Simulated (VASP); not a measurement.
# Al16O24F (a cell with a defect) in VASP: further runs

Al16O24F (a cell with a defect) is run at these levels: PBE; tasks: single point.

Everything below comes from runs of VASP 6.6.1. Logs are shortened: lines on timing, memory, paths and dates and some standing lists are left out, and cuts for length are marked.

## Step 1: The cell of the first run

The cell holds a defect, 41 atoms: a = 5.181 Å, b = 10.361 Å, c = 10.361 Å, α = 55.29°, β = 55.29°, γ = 55.29°.

## Step 2: Single point, PBE

File INCAR:

```
PREC = Accurate
ENCUT = 520
EDIFF = 1E-6
ISMEAR = -1
SIGMA = 0.01
LREAL = Auto
LASPH = T
NELM = 120
ALGO = Normal
ISIF = 2
LWAVE = F
LCHARG = F
GGA = PE
NELECT = 200.0
NBANDS = 126
GGA_COMPAT = F
```

File KPOINTS:

```
Automatic mesh
0
Gamma
  1 1 1
  0.25 0.25 0.25
```

File POSCAR:

```
Al16O24F
1.0
    2.4039417600      1.3879164200      4.3742070900
   -4.8078835200      2.7758328500      8.7484141900
    0.0000000000     -5.5516656900      8.7484141900
Al O F
16 24 1
Direct
    0.6609415908      0.3213950764      0.3215259702
    0.8488290429      0.4320411621      0.4239655174
    0.1333434057      0.0851983580      0.0585056668
    0.3591218990      0.1707999220      0.1827887829
    0.6388955402      0.3236084366      0.8157136601
    0.8318758690      0.4323807205      0.9251066387
    0.1436255696      0.0764759594      0.5683371339
    0.3458976542      0.1816676324      0.6711007513
    0.6442725770      0.8300830784      0.3254088893
    0.8637001007      0.9291231207      0.4319795474
    0.1408723721      0.5848798055      0.0716730218
    0.3467219449      0.6852492056      0.1739220965
    0.6415636820      0.8269153590      0.8231795359
    0.8412749584      0.9346118693      0.9228889028
    0.1465951448      0.5752829034      0.5718696274
    0.3502518450      0.6780391046      0.6746712998
    0.4849001286      0.0264772780      0.3751492732
    0.9999676982      0.0955593259      0.3471994553
    0.0593278529      0.3803130204      0.2163002139
    0.7470584857      0.2112738561     -0.0011503486
    0.2521458957      0.2839297255      0.4668737335
    0.5336138018      0.5066411222      0.1118364221
    0.4434173110      0.0314964766      0.8691811414
    0.9453113141      0.1274511626      0.7661918884
    0.0438591206      0.3821481456      0.7140257341
    0.7305053440      0.2375698782      0.5363133877
    0.2400848416      0.2812295620      0.9554350436
    0.5499853140      0.4781828957      0.6225312602
    0.4434916136      0.5344243469      0.3706404646
    0.9325582012      0.6332972899      0.2778179284
    0.0561223457      0.8842792952      0.2170452453
    0.7452592455      0.7313379802      0.0243893529
    0.2584132550      0.7726481724      0.4740080410
    0.5395279809      0.9758840505      0.1263290674
    0.4318406952      0.5324043043      0.8754848401
    0.9360421578      0.6281907246      0.7768100550
    0.0534860808      0.8774192232      0.7169953191
    0.7518912359      0.7232965871      0.5275307957
    0.2317942105      0.7933480016      0.9675918427
    0.5467034561      0.9728164688      0.6297664179
    0.7506819963      0.2401424233      0.1787388059
```

Potentials or basis: VASP PAW PBE potentials, release 64 (Al, O, F).

On the command line:

```bash
cat potpaw_PBE.64/Al/POTCAR potpaw_PBE.64/O/POTCAR potpaw_PBE.64/F/POTCAR > POTCAR
mpirun -np 1 vasp_std > vasp.out
```

OUTCAR:

```text
PREC = Accurate
   ENCUT = 520
   EDIFF = 1E-6
   ISMEAR = -1
   LREAL = Auto
   LASPH = T
   NELM = 120
   ISIF = 2
   GGA = PE
   NELECT = 200.0

 ion  position               nearest neighbor table
   1  0.661  0.321  0.322-  41 1.82  21 1.88  18 1.94  19 1.98  26 2.05  29 2.05  22 2.07   2 2.69
                             4 2.79   8 2.80  12 2.91  10 3.18   6 3.26   2 3.31
   2  0.849  0.432  0.424-  28 1.87  30 1.88  21 1.88  26 1.93  29 1.99  19 2.02   1 2.69  15 2.81
                            11 2.82   7 2.84   5 3.18   9 3.26   1 3.31
   3  0.133  0.085  0.059-  23 1.84  31 1.87  20 1.90  27 1.93  41 1.97  34 2.07   6 2.77  14 2.82
                             4 2.83  10 2.97   4 3.15   8 3.16  12 3.24
   4  0.359  0.171  0.183-  18 1.87  20 1.88  17 1.90  19 1.91  34 1.97  27 2.24  41 2.48   9 2.73
                             1 2.79   3 2.83   5 2.92   7 3.14   3 3.15
   5  0.639  0.324  0.816-  20 1.80  28 1.83  27 1.86  24 1.87  25 2.02  35 2.08   6 2.75   8 2.82
                            16 2.83   4 2.92  14 3.16   2 3.18   6 3.28
   6  0.832  0.432  0.925-  27 1.86  36 1.88  22 1.91  35 1.95  25 2.04  41 2.19  20 2.19   5 2.75
                             3 2.77  11 2.78  15 2.83  13 3.24   1 3.26   5 3.28
   7  0.144  0.076  0.568-  37 1.87  17 1.87  26 1.89  24 1.94  40 2.02  21 2.04  18 2.66   8 2.70
                            14 2.83   2 2.84  10 2.87   4 3.14  16 3.25   8 3.25
   8  0.346  0.182  0.671-  26 1.87  25 1.88  23 1.88  21 1.97  40 1.98  24 1.99   7 2.70   1 2.80
                             5 2.82  13 2.84   3 3.16  15 3.22   7 3.25
   9  0.644  0.830  0.325-  30 1.86  33 1.88  34 1.90  17 1.97  38 1.98  31 2.01   4 2.73  10 2.76
                            16 2.80  12 2.81  10 3.18   2 3.26  14 3.30
  10  0.864  0.929  0.432-  18 1.79  33 1.85  40 1.87  17 1.90  38 2.05  31 2.07   9 2.76  15 2.82
                             7 2.87   3 2.97  13 3.17   9 3.18   1 3.18
  11  0.141  0.585  0.072-  32 1.87  35 1.88  19 1.90  22 1.92  30 1.99  39 1.99  12 2.67   6 2.78
                            14 2.81   2 2.82  12 3.25  16 3.26
  12  0.347  0.685  0.174-  22 1.84  31 1.86  29 1.87  32 1.88  30 2.02  39 2.04  11 2.67  13 2.80
                             9 2.81   1 2.91   3 3.24  15 3.24  11 3.25
  13  0.642  0.827  0.823-  40 1.84  39 1.87  36 1.87  23 1.97  32 1.98  37 2.00  14 2.69  12 2.80
                            16 2.84   8 2.84  10 3.17   6 3.24  14 3.27
  14  0.841  0.935  0.923-  39 1.84  24 1.86  34 1.89  32 1.97  23 1.97  37 2.03  13 2.69  11 2.81
                             3 2.82   7 2.83   5 3.16  13 3.27   9 3.30
  15  0.147  0.575  0.572-  25 1.85  38 1.85  29 1.87  33 1.97  28 1.98  36 2.00  16 2.69   2 2.81
                            10 2.82   6 2.83   8 3.22  12 3.24  16 3.25
  16  0.350  0.678  0.675-  37 1.86  35 1.87  38 1.89  33 1.95  28 1.96  36 2.01  15 2.69   9 2.80
                             5 2.83  13 2.84   7 3.25  15 3.25  11 3.26
  17  0.485  0.026  0.375-   7 1.87  10 1.90   4 1.90   9 1.97
  18  1.000  0.096  0.347-  10 1.79   4 1.87   1 1.94   7 2.66
  19  0.059  0.380  0.216-  11 1.90   4 1.91   1 1.98   2 2.02
  20  0.747  0.211  0.999-   5 1.80   4 1.88   3 1.90   6 2.19
  21  0.252  0.284  0.467-   1 1.88   2 1.88   8 1.97   7 2.04
  22  0.534  0.507  0.112-  12 1.84   6 1.91  11 1.92   1 2.07
[... 17 lines left out ...]
  40  0.547  0.973  0.630-  13 1.84  10 1.87   8 1.98   7 2.02
  41  0.751  0.240  0.179-   1 1.82   3 1.97   6 2.19   4 2.48

  LATTYP: Found a base centered monoclinic cell.
[... 213 lines left out ...]
  Fermi-wavevector in a.u.,A,eV,Ry     =   1.358164  2.566558 25.097435  1.844609
  Thomas-Fermi vector in A             =   2.485021
   LORBIT       =      0    0 simple, 1 ext, 2 COOP (PROOUT), +10 PAW based schemes
   GGA     = PE    functional components
   LHFCALC =     F    Hartree Fock is set to
   AEXX    =    0.0000 exact exchange contribution
   IVDW    =     0    specifies the selected vdW correction
   LEPSILON=     F    determine dielectric tensor
   LRPA    =     F    only Hartree local field effects (RPA)
 non-spin polarized calculation
  energy-cutoff  :      520.00
  volume of cell :      350.27
 maximum number of plane-waves:      9444
 NGX is ok and might be reduce to    40

 number of electron     199.9999998 magnetization

 Free energy of the ion-electron system (eV)
  ---------------------------------------------------
  ext. energy  EPLUGINS =         0.00000000
  ---------------------------------------------------
  free energy    TOTEN  =      -289.99732483 eV

  energy without entropy =     -289.99732483  energy(sigma->0) =     -289.99732483

 E-fermi :   7.6209     XC(G=0): -11.6996

 val. band max:        7.3689980628   @ k =   0.2500   0.2500   0.2500
 cond. band min:      12.6395047746   @ k =   0.2500   0.2500   0.2500
 fundamental gap:      5.2705067118
 Fermi energy:         7.6208935190

 k-point     1 :       0.2500    0.2500    0.2500
  band No.  band energies     occupation
      1     -16.6045      2.00000
      2     -12.8611      2.00000
      3     -12.0097      2.00000
      4     -11.9164      2.00000
      5     -11.8551      2.00000
      6     -11.7926      2.00000
[... 104 lines left out ...]
    111      15.7248      0.00000
    112      15.8404      0.00000
 [bands above 112 left out]

------------------------ aborting loop because EDIFF is reached ----------------------------------------

  FORCE on cell =-STRESS in cart. coord.  units (eV):
  Direction    XX          YY          ZZ          XY          YZ          ZX
  --------------------------------------------------------------------------------------
  -------------------------------------------------------------------------------------
  Total       27.2556330     22.8528863     25.8702040     -3.0922274     -6.4147325      0.4255064
  in kB      124.6720257    104.5330934    118.3348315    -14.1443883    -29.3421070      1.9463404
  external PRESSURE =     115.8466502 kB  Pullay stress =       0.0000000 kB

 VOLUME and BASIS-vectors are now :
 -----------------------------------------------------------------------------
  energy-cutoff  :      520.00
  volume of cell :      350.27
      direct lattice vectors                 reciprocal lattice vectors
     2.403941760  1.387916420  4.374207090     0.207991728  0.120084080  0.076204287
    -4.807883520  2.775832850  8.748414190    -0.103995864  0.060042040  0.038102144
     0.000000000 -5.551665690  8.748414190    -0.000000000 -0.120084080  0.038102144

 POSITION                                       TOTAL-FORCE (eV/Angst)
 -----------------------------------------------------------------------------------
      0.04363      0.02447      8.51563         0.016199      0.014589      0.004134
     -0.03667      0.02366     11.20165         0.010108      0.004566     -0.004827
     -0.08907      0.09676      1.84045        -0.021344     -0.054784     -0.011966
      0.04212     -0.04224      4.66421         0.045581      0.104704     -0.001572
     -0.02000     -2.74355     12.76192        -0.002728     -0.020006     -0.010665
     -0.07905     -2.78109     15.51466        -0.039341     -0.027484      0.022957
[... 33 lines left out ...]
     -3.36294     -0.03710     16.41145         0.000457      0.044342      0.026228
      0.65002      0.71618      6.94819        -0.244466     -0.488950     -0.517303
 -----------------------------------------------------------------------------------
    total drift:                               -0.000303     -0.014072      0.021872

  FREE ENERGIE OF THE ION-ELECTRON SYSTEM (eV)
  ---------------------------------------------------
  free  energy   TOTEN  =      -289.9973248284 eV

  energy  without entropy=     -289.9973248284  energy(sigma->0) =     -289.99732483
```

It took 3.2 min on 1 thread of Intel Xeon 8481C, shared host; peak memory 0.54 GiB.

Results:

| Item | Value |
| --- | --- |
| Free energy | -289.9973 eV |
| Largest force | 0.753 eV/Å |

Forces on the atoms (eV/Å):
```
Al   0.016  0.015  0.004
Al   0.010  0.005 -0.005
Al  -0.021 -0.055 -0.012
Al   0.046  0.105 -0.002
Al  -0.003 -0.020 -0.011
Al  -0.039 -0.027  0.023
Al  -0.001  0.046 -0.057
Al  -0.001  0.021 -0.038
Al   0.006  0.009  0.002
Al   0.006  0.040  0.038
Al  -0.013  0.022  0.011
Al   0.003  0.020  0.041
Al  -0.008  0.015  0.020
Al  -0.020  0.022  0.021
Al   0.004  0.000  0.003
Al   0.003 -0.001  0.019
O    0.050  0.019  0.014
O    0.103  0.087  0.051
O    0.016  0.070 -0.054
O    0.093  0.089 -0.131
O   -0.013  0.020  0.003
O   -0.012  0.097  0.073
O   -0.062  0.040  0.049
O   -0.038  0.043 -0.055
O    0.060 -0.021  0.096
O   -0.004  0.025 -0.032
O   -0.123 -0.337  0.302
O    0.034 -0.039  0.000
O    0.006  0.024  0.014
O    0.033  0.013  0.002
O    0.024 -0.007  0.012
O   -0.016  0.034  0.022
O    0.031  0.000  0.001
O    0.062 -0.002 -0.022
O    0.005  0.010  0.029
O   -0.002  0.019  0.023
O    0.001  0.017  0.001
O    0.026 -0.006  0.003
O   -0.016  0.034  0.033
O    0.000  0.044  0.026
F   -0.244 -0.489 -0.517
```

Caveat: the k points lie up to 1.22 Å⁻¹ apart, too coarse for converged energies, forces and pressures; the cell carries a net charge on a neutralising background, which shifts energy and pressure; the cell is charged against a uniform background, so pressure and absolute levels hang on convention.

## Step 3: Single point, PBE

File INCAR:

```
SYSTEM = Al16O24F
PREC     = Accurate       ! precision mode
ENCUT    = 520            ! plane-wave cutoff, eV
EDIFF    = 1E-6           ! SCF threshold, eV
ISMEAR   = -1             ! smearing method
SIGMA    = 0.01           ! smearing width, eV
LREAL    = Auto         
LASPH    = .TRUE.         ! aspherical terms in the spheres
NELM     = 120            ! most SCF steps
ALGO     = Normal         ! electronic algorithm
ISIF     = 2              ! what is computed and relaxed
LWAVE    = .FALSE.        ! write WAVECAR
LCHARG   = .FALSE.        ! write CHGCAR
GGA      = PE             ! functional
NBANDS   = 126            ! bands
NELECT   = 200.0        
GGA_COMPAT= .FALSE.
```

KPOINTS is that of step 2.

File POSCAR:

```
Al16O24F
1.0
    2.4039417600      1.3879164200      4.3742070900
   -4.8078835200      2.7758328500      8.7484141900
    0.0000000000     -5.5516656900      8.7484141900
Al O F
16 24 1
Direct
    0.6375742354      0.3320166395      0.3287749204
    0.8529385474      0.4322843064      0.4331637616
    0.1584964815      0.0758076416      0.0606537263
    0.3308614946      0.1854127206      0.1894816584
    0.6380998129      0.3226741623      0.8172811550
    0.8595595775      0.4230764234      0.9217444946
    0.1497471019      0.0765988424      0.5791461922
    0.3498043890      0.1807731770      0.6856420381
    0.6380213729      0.8329220551      0.3229201544
    0.8514762611      0.9322666248      0.4240745639
    0.1411505899      0.5701289946      0.0780726070
    0.3384470837      0.6793960512      0.1758834549
    0.6441985312      0.8202681564      0.8227518133
    0.8489740595      0.9237944672      0.9263481184
    0.1375287993      0.5792289294      0.5711968886
    0.3517473721      0.6791658290      0.6749321702
    0.4424754000      0.0328385850      0.3768082253
    0.9419519021      0.1315346993      0.2820232591
    0.0516367400      0.3728036897      0.2566911063
    0.7307943592      0.2261725089      0.0287503931
    0.2533567699      0.2774842431      0.4801688443
    0.5142470429      0.4789096765      0.1339497312
    0.4531849144      0.0044140297      0.8776853047
    0.9587592200      0.1190272860      0.7809019413
    0.0199426534      0.3896317308      0.7060713870
    0.7419448197      0.2237167625      0.5407335211
    0.3107368125      0.2531451095      0.8872625821
    0.5409083248      0.4843563911      0.6198753886
    0.4323683044      0.5346022240      0.3743733143
    0.9240499783      0.6362738029      0.2825672418
    0.0503284923      0.8834040481      0.2183873787
    0.7476559268      0.7167329013      0.0326225821
    0.2440070312      0.7855268698      0.4695651361
    0.5435861808      0.9812439300      0.1228100464
    0.4423773339      0.5333601232      0.8722357553
    0.9402030552      0.6265443776      0.7748353312
    0.0595620525      0.8749999221      0.7211717891
    0.7443668405      0.7301602707      0.5245007513
    0.2404399442      0.7778719279      0.9735242176
    0.5608880429      0.9704940167      0.6234588122
    1.0697004712      0.3779179811      0.0492749402
```

Potentials or basis: VASP PAW PBE potentials, release 64 (Al, O, F).

On the command line:

```bash
cat potpaw_PBE.64/Al/POTCAR potpaw_PBE.64/O/POTCAR potpaw_PBE.64/F/POTCAR > POTCAR
mpirun -np 1 vasp_std > vasp.out
```

Run time: 2.6 min. Hardware: 1 thread of Intel Xeon 8481C, shared host; peak memory 0.54 GiB.

The run converged. Its results:

- Free energy: -290.0482 eV
- Largest force: 0.712 eV/Å

Forces in eV/Å, atoms in the order of the input:
```
Al  -0.023 -0.003  0.021
Al   0.016 -0.053  0.048
Al   0.008 -0.052 -0.010
Al  -0.038  0.055  0.001
Al  -0.022 -0.017 -0.031
Al  -0.034 -0.024  0.008
Al   0.023 -0.001  0.017
Al  -0.007 -0.061  0.056
Al  -0.020 -0.009 -0.033
Al  -0.027  0.051 -0.035
Al   0.012 -0.050 -0.005
Al   0.020 -0.018 -0.008
Al   0.003 -0.001 -0.042
Al   0.006 -0.015 -0.002
Al  -0.027 -0.006 -0.014
Al   0.000 -0.004  0.001
O   -0.049 -0.030 -0.072
O   -0.102  0.306 -0.276
O    0.019 -0.089  0.062
O    0.015 -0.032  0.056
O   -0.009 -0.050  0.014
O    0.041 -0.068 -0.055
O    0.040 -0.056 -0.041
O    0.008 -0.030  0.015
O   -0.005 -0.022  0.002
O    0.057 -0.003 -0.068
O    0.120 -0.054 -0.051
O    0.006 -0.053 -0.009
O   -0.020 -0.028  0.007
O   -0.003 -0.030 -0.007
O    0.019 -0.043 -0.018
O    0.025 -0.030 -0.032
O   -0.041  0.005 -0.002
O    0.047  0.000  0.017
O    0.049  0.003  0.038
O    0.014  0.005 -0.001
O    0.005 -0.014  0.021
O   -0.019 -0.007 -0.018
O    0.038 -0.020 -0.032
O    0.026  0.042  0.009
F   -0.172  0.507  0.469
```

Levels at points of the mesh, in eV from the Fermi level:
| k point | band 96 | band 97 | band 98 | band 99 | band 100 | band 101 | band 102 | band 103 | band 104 | band 105 |
| --- | --- | --- | --- | --- | --- | --- | --- | --- | --- | --- |
| (0.25, 0.25, 0.25) | -1.81 | -1.70 | -1.62 | -1.14 | -0.34 | 4.91 | 6.84 | 7.09 | 7.37 | 7.49 |

Caveat: the k points lie up to 1.22 Å⁻¹ apart, too coarse for converged energies, forces and pressures; the cell carries a net charge on a neutralising background, which shifts energy and pressure; the cell is charged against a uniform background, so pressure and absolute levels hang on convention.
